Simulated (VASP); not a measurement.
# BaZrO3 (Pm-3m) in VASP: single point with LDA

Aim: the single point of BaZrO3 with LDA.

Everything below comes from runs of VASP 6.6.1. Logs are shortened: lines on timing, memory, paths and dates and some standing lists are left out, and cuts for length are marked.

## Step 1: The cell of the first run

Symmetry: Pm-3m, No. 221, cubic system. Conventional cell: a = 4.148 Å, b = 4.148 Å, c = 4.148 Å, α = 90.00°, β = 90.00°, γ = 90.00°. Within 3.9 Å of Ba (site symmetry m-3m) lie 12 O at 2.93 Å and 8 Zr at 3.59 Å. Zr (site symmetry m-3m) has 6 O at 2.07 Å within 2.7 Å. O (site symmetry 4/mmm) has 2 Zr at 2.07 Å within 2.7 Å.

## Step 2: Single point, LDA

File INCAR:

```
  PREC = Accurate
  ENCUT = 600
  EDIFF = 1E-6
  ISMEAR = 0
  SIGMA = 0.02
  LREAL = F
  LASPH = T
  NELM = 120
  ALGO = Normal
  ISIF = 2
  LWAVE = F
  LCHARG = T
  GGA = CA
  LELF = T
  LVHAR = T
  NBANDS = 28
  GGA_COMPAT = F
```

File KPOINTS:

```
regular mesh
0
Gamma
  6 6 6
```

File POSCAR:

```
BaZrO3
1.0
    4.1475222360      0.0000000000      0.0000000000
    0.0000000000      4.1475222360      0.0000000000
    0.0000000000      0.0000000000      4.1475222360
Ba Zr O
1 1 3
Direct
    0.0000000000      0.0000000000      0.0000000000
    0.5000000000      0.5000000000      0.5000000000
    0.5000000000      0.5000000000      0.0000000000
    0.0000000000      0.5000000000      0.5000000000
    0.5000000000      0.0000000000      0.5000000000
```

Potentials or basis: VASP PAW LDA potentials, release 64 (Ba_sv, Zr_sv, O).

Launch:

```bash
$ cat potpaw_LDA.64/Ba_sv/POTCAR potpaw_LDA.64/Zr_sv/POTCAR potpaw_LDA.64/O/POTCAR > POTCAR
$ mpirun -np 1 vasp_std > vasp.out
```

OUTCAR:

```text
PREC = Accurate
   ENCUT = 600
   EDIFF = 1E-6
   ISMEAR = 0
   LREAL = F
   LASPH = T
   NELM = 120
   ISIF = 2
   GGA = CA

 ion  position               nearest neighbor table
   1  0.000  0.000  0.000-   3 2.93   4 2.93   5 2.93   4 2.93   5 2.93   3 2.93   4 2.93   4 2.93
                             3 2.93   5 2.93   5 2.93   3 2.93   2 3.59   2 3.59   2 3.59   2 3.59
   2  0.500  0.500  0.500-   3 2.07   4 2.07   5 2.07   3 2.07   5 2.07   4 2.07   1 3.59   1 3.59
                             1 3.59   1 3.59   1 3.59   1 3.59   1 3.59   1 3.59
   3  0.500  0.500  0.000-   2 2.07   2 2.07   1 2.93   1 2.93   1 2.93   1 2.93
   4  0.000  0.500  0.500-   2 2.07   2 2.07   1 2.93   1 2.93   1 2.93   1 2.93
   5  0.500  0.000  0.500-   2 2.07   2 2.07   1 2.93   1 2.93   1 2.93   1 2.93

  LATTYP: Found a simple cubic cell.
 ALAT       =     4.1475222360

  Lattice vectors:

 A1 = (   4.1475222360,   0.0000000000,   0.0000000000)
 A2 = (   0.0000000000,   4.1475222360,   0.0000000000)
 A3 = (   0.0000000000,   0.0000000000,   4.1475222360)

Analysis of symmetry for initial positions (statically):
=====================================================================
 Subroutine PRICEL returns:
 Original cell was already a primitive cell.

 Routine SETGRP: Setting up the symmetry group for a
 simple cubic supercell.

 Subroutine GETGRP returns: Found 48 space group operations
 (whereof 48 operations were pure point group operations)
 out of a pool of 48 trial point group operations.

The static configuration has the point symmetry O_h .

Analysis of symmetry for dynamics (positions and initial velocities):
=====================================================================
 Subroutine PRICEL returns:
 Original cell was already a primitive cell.

 Routine SETGRP: Setting up the symmetry group for a
 simple cubic supercell.

 Subroutine GETGRP returns: Found 48 space group operations
 (whereof 48 operations were pure point group operations)
 out of a pool of 48 trial point group operations.

The dynamic configuration has the point symmetry O_h .

 Subroutine INISYM returns: Found 48 space group operations
 (whereof 48 operations are pure point group operations),
 and found     1 'primitive' translations

----------------------------------------------------------------------------------------

                                     Primitive cell
[... 92 lines left out ...]
   EDIFF  = 0.1E-05   stopping-criterion for ELM
   LREAL  =      F    real-space projection
   EDIFFG = 0.1E-04   stopping-criterion for IOM
   NSW    =      0    number of steps for IOM
   IBRION =     -1    ionic relax: 0-MD 1-quasi-New 2-CG
   NFREE  =      0    steps in history (QN), initial steepest desc. (CG)
   ISIF   =      2    stress and relaxation
   ISYM   =      2    0-nonsym 1-usesym 2-fastsym
   POTIM  = 0.5000    time-step for ionic-motion
   TEBEG  =    0.0;   TEEND  =   0.0 temperature during run
   PSTRESS=    0.0 pullay stress
   NELECT =      40.0000    total number of electrons
   NUPDOWN=      -1.0000    fix difference up-down
   EMIN   =  10.00;   EMAX   =-10.00  energy-range for DOS
   EFERMI =   0.00;   METHOD = LEGACY
   ISMEAR =     0;   SIGMA  =   0.02  broadening in eV -4-tet -1-fermi 0-gaus
   EFERMI_NEDOS =   21; number of points for ismear=-14 and -15
   IALGO  =     38    algorithm
   IMIX   =      4    mixing-type and parameters
     AMIX     =   0.40;   BMIX     =  1.00
     AMIX_MAG =   1.60;   BMIX_MAG =  1.00
  volume/ion in A,a.u.               =      14.27        96.29
  Fermi-wavevector in a.u.,A,eV,Ry     =   1.349914  2.550968 24.793459  1.822268
  Thomas-Fermi vector in A             =   2.477462
   LORBIT       =      0    0 simple, 1 ext, 2 COOP (PROOUT), +10 PAW based schemes
   GGA     = CA    functional components
   LHFCALC =     F    Hartree Fock is set to
   AEXX    =    0.0000 exact exchange contribution
   IVDW    =     0    specifies the selected vdW correction
   LEPSILON=     F    determine dielectric tensor
   LRPA    =     F    only Hartree local field effects (RPA)
 non-spin polarized calculation
 Gauss-broadening in eV      SIGMA  =   0.02
  energy-cutoff  :      600.00
  volume of cell :       71.35
 maximum number of plane-waves:      2408
 NGX is ok and might be reduce to    36
   NGX = 17   NGY = 17   NGZ = 17

 number of electron      39.9999990 magnetization

 Free energy of the ion-electron system (eV)
  ---------------------------------------------------
  ext. energy  EPLUGINS =         0.00000000
  ---------------------------------------------------
  free energy    TOTEN  =       -45.74521546 eV

  energy without entropy =      -45.74521546  energy(sigma->0) =      -45.74521546

 E-fermi :   3.9597     XC(G=0): -11.3936

 val. band max:        3.7009466977   @ k =   0.5000   0.5000   0.5000
 cond. band min:       6.8341851412   @ k =   0.0000   0.0000   0.0000
 fundamental gap:      3.1332384435
 Fermi energy:         3.9596892549

 k-point     1 :       0.0000    0.0000    0.0000
  band No.  band energies     occupation
      1     -42.7663      2.00000
      2     -21.3418      2.00000
      3     -21.1511      2.00000
      4     -21.1511      2.00000
      5     -21.1511      2.00000
      6     -12.4086      2.00000
[... 609 lines left out ...]
     27      13.0854      0.00000
     28      13.0854      0.00000

------------------------ aborting loop because EDIFF is reached ----------------------------------------

  FORCE on cell =-STRESS in cart. coord.  units (eV):
  Direction    XX          YY          ZZ          XY          YZ          ZX
  --------------------------------------------------------------------------------------
  -------------------------------------------------------------------------------------
  Total        0.5908229      0.5908229      0.5908229      0.0000000      0.0000000      0.0000000
  in kB       13.2678855     13.2678855     13.2678855      0.0000000      0.0000000      0.0000000
  external PRESSURE =      13.2678855 kB  Pullay stress =       0.0000000 kB

 VOLUME and BASIS-vectors are now :
 -----------------------------------------------------------------------------
  energy-cutoff  :      600.00
  volume of cell :       71.35
      direct lattice vectors                 reciprocal lattice vectors
     4.147522236  0.000000000  0.000000000     0.241107809  0.000000000  0.000000000
     0.000000000  4.147522236  0.000000000     0.000000000  0.241107809  0.000000000
     0.000000000  0.000000000  4.147522236     0.000000000  0.000000000  0.241107809

 POSITION                                       TOTAL-FORCE (eV/Angst)
 -----------------------------------------------------------------------------------
      0.00000      0.00000      0.00000         0.000000      0.000000      0.000000
      2.07376      2.07376      2.07376         0.000000      0.000000      0.000000
      2.07376      2.07376      0.00000         0.000000      0.000000      0.000000
      0.00000      2.07376      2.07376         0.000000      0.000000      0.000000
      2.07376      0.00000      2.07376         0.000000      0.000000      0.000000
 -----------------------------------------------------------------------------------
    total drift:                                0.000000      0.000000      0.000000

  FREE ENERGIE OF THE ION-ELECTRON SYSTEM (eV)
  ---------------------------------------------------
  free  energy   TOTEN  =       -45.7452154639 eV

  energy  without entropy=      -45.7452154639  energy(sigma->0) =      -45.74521546
```

OSZICAR:

```text
N       E                     dE             d eps       ncg     rms          rms(c)
DAV:   1     0.326435538862E+03    0.32644E+03   -0.23868E+04  1120   0.158E+03
DAV:   2    -0.312200454206E+02   -0.35766E+03   -0.34740E+03  1380   0.370E+02
DAV:   3    -0.523965563420E+02   -0.21177E+02   -0.21085E+02  1728   0.854E+01
DAV:   4    -0.530472715894E+02   -0.65072E+00   -0.64980E+00  1620   0.113E+01
DAV:   5    -0.530556324266E+02   -0.83608E-02   -0.83594E-02  1532   0.113E+00    0.311E+01
DAV:   6    -0.459886382912E+02    0.70670E+01   -0.36157E+01  1320   0.379E+01    0.142E+01
DAV:   7    -0.458098654834E+02    0.17877E+00   -0.27513E+00  1516   0.923E+00    0.860E+00
DAV:   8    -0.457505862172E+02    0.59279E-01   -0.33417E-01  1360   0.400E+00    0.688E-01
DAV:   9    -0.457457202669E+02    0.48660E-02   -0.52145E-02  1544   0.127E+00    0.512E-01
DAV:  10    -0.457455626083E+02    0.15766E-03   -0.13227E-02  1480   0.915E-01    0.238E-01
DAV:  11    -0.457452193853E+02    0.34322E-03   -0.21309E-03  1388   0.384E-01    0.335E-02
DAV:  12    -0.457452179033E+02    0.14820E-05   -0.12437E-04  1440   0.765E-02    0.344E-02
DAV:  13    -0.457452154818E+02    0.24215E-05   -0.11411E-05  1428   0.242E-02    0.328E-03
DAV:  14    -0.457452154639E+02    0.17872E-07   -0.68643E-07   772   0.668E-03
   1 F= -.45745215E+02 E0= -.45745215E+02  d E =-.321776E-76
```

stdout:

```text
POSCAR found type information on POSCAR BaZrO
 POSCAR found :  3 types and       5 ions
 scaLAPACK will be used
 LDA part: xc-table for (Slater(with rela. corr.)+CA(PZ))
 , standard interpolation
 POSCAR, INCAR and KPOINTS ok, starting setup
 FFT: planning ... GRIDC
 FFT: planning ... GRID_SOFT
 FFT: planning ... GRID
 WAVECAR not read
 entering main loop
```

Run time: 47 s. Hardware: 1 thread of AMD EPYC 7R43 (Zen 3), shared host; peak memory 0.17 GiB.

Results:

* Free energy: -45.7452 eV
* Pressure: 1.3 GPa
* Band gap on the k mesh: 3.13 eV (least direct gap 3.31 eV)

Caveat: spin-orbit coupling is left out, which moves the levels of the heavy elements.
